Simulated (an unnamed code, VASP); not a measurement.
## SrTiO3: VASP beside the unnamed code

File INCAR:

```
SYSTEM = SrTiO3
PREC = Accurate ; ENCUT = 520
EDIFF = 1E-7 ; ISMEAR = 0
SIGMA = 0.05 ; LREAL = .FALSE.
LASPH = .TRUE. ; NELM = 80
ALGO = Normal ; ISIF = 2
LWAVE = .FALSE. ; LCHARG = .TRUE.
GGA = PS ; LELF = .TRUE.
LVHAR = .TRUE. ; NBANDS = 51
```

Contents of KPOINTS:

```
regular mesh
0
G
  8 8 8
  0 0 0
```

Contents of POSCAR:

```
SrTiO3
1.0
   -2.8221626378      2.6659952424      3.8261011887
    2.6659952424     -2.8221626378      3.8261011887
    2.7123994802      2.7123994802     -3.9358643463
Sr Ti O
2 2 6
Direct
    0.7500000000      0.2500000000      0.5000000000
    0.2500000000      0.7500000000      0.5000000000
    0.0000000000      0.0000000000      0.0000000000
    0.5000000000      0.5000000000      0.0000000000
    0.2500000000      0.2500000000      0.0000000000
    0.7500000000      0.7500000000      0.0000000000
    0.7252818597      0.2252818597      0.9505637194
    0.2252818597      0.2747181403      0.5000000000
    0.2747181403      0.7747181403      0.0494362806
    0.7747181403      0.7252818597      0.5000000000
```

Input for the unnamed code:

```yaml
crystal:
  lattice:
    - [-2.8221626378, 2.6659952424, 3.8261011887]
    - [2.6659952424, -2.8221626378, 3.8261011887]
    - [2.7123994802, 2.7123994802, -3.9358643463]
  atoms:
    - { symbol: Sr, position: [0.75, 0.25, 0.5] }
    - { symbol: Sr, position: [0.25, 0.75, 0.5] }
    - { symbol: Ti, position: [0.0, 0.0, 0.0] }
    - { symbol: Ti, position: [0.5, 0.5, 0.0] }
    - { symbol: O, position: [0.25, 0.25, 0.0] }
    - { symbol: O, position: [0.75, 0.75, 0.0] }
    - { symbol: O, position: [0.7252818597, 0.2252818597, 0.9505637194] }
    - { symbol: O, position: [0.2252818597, 0.2747181403, 0.5] }
    - { symbol: O, position: [0.2747181403, 0.7747181403, 0.0494362806] }
    - { symbol: O, position: [0.7747181403, 0.7252818597, 0.5] }
basis:
  ecutwfc: 520.0
kpoints:
  mp_grid: { grid: [8, 8, 8] }
hamiltonian:
  xc: pbesol
  pseudopotentials: { kind: paw, paw: { folder: soft_1 } }
scf:
  occupations: { method: gaussian, width: 0.05 }
output:
  forces: true
  stress: true
  eigenvalues: true
```

Change from the starting cell: equal engineering shear yz, xz and xy -0.0400, equal normal strain along x, y and z -0.0200.

Alike in both runs: task single point; functional PBEsol; k mesh 8 × 8 × 8; occupations gaussian, width 0.05 eV; no spin polarisation.

|  | VASP | unnamed code |
| --- | --- | --- |
| version | VASP 6.6.1 | unnamed code |
| potentials or method | VASP PAW PBE potentials, release 64 (Sr_sv, Ti_sv, O) | scalar-relativistic, plane waves, PAW |
| plane-wave cutoff (eV) | 520 | 520 |
| valence electrons in the cell | 80 | 80 |

The unnamed code gave:

| Item | Value |
| --- | --- |
| gap on the k mesh at the Fermi level (eV) | 1.87 |
| least direct gap on the mesh (eV) | 1.89 |
| pressure (GPa) | 13.7 |
| traceless stress, the component that is largest in VASP (GPa) | 6.55 |
| rms of the force components (eV/Å) | 0.071 |

Q: Estimate VASP's values.

A: gap on the k mesh at the Fermi level (eV): 1.83; least direct gap on the mesh (eV): 1.84; pressure (GPa): 14.5; traceless stress, the component that is largest in VASP (GPa): 6.61; rms of the force components (eV/Å): 0.074.

VASP's potentials were made for PBE, not for PBEsol, and the unnamed code warns of the same on its side. Atom by atom the forces differ by 0.006 eV/Å (rms over components). The functional is the same, so the differences come from potentials, cutoffs and numerics.

Time and hardware:

|  | VASP | unnamed code |
| --- | --- | --- |
| wall time | not given | 34 s |
| run on | 1 core | 4 threads |
| processor | AMD EPYC 9R45 (Zen 5) | Arm Neoverse N1 |
| launch command | `mpirun -np 1 vasp_std > vasp.out` | `dft run input.yaml --threads 4 --pin off --max-ram 8192MiB --backend cpu --events-out ev --progress --plain --runs-dir out` |

Each time is that of a single run on a shared host, so it is rough. A time includes anything else that the run computed. The unnamed code was a development build.
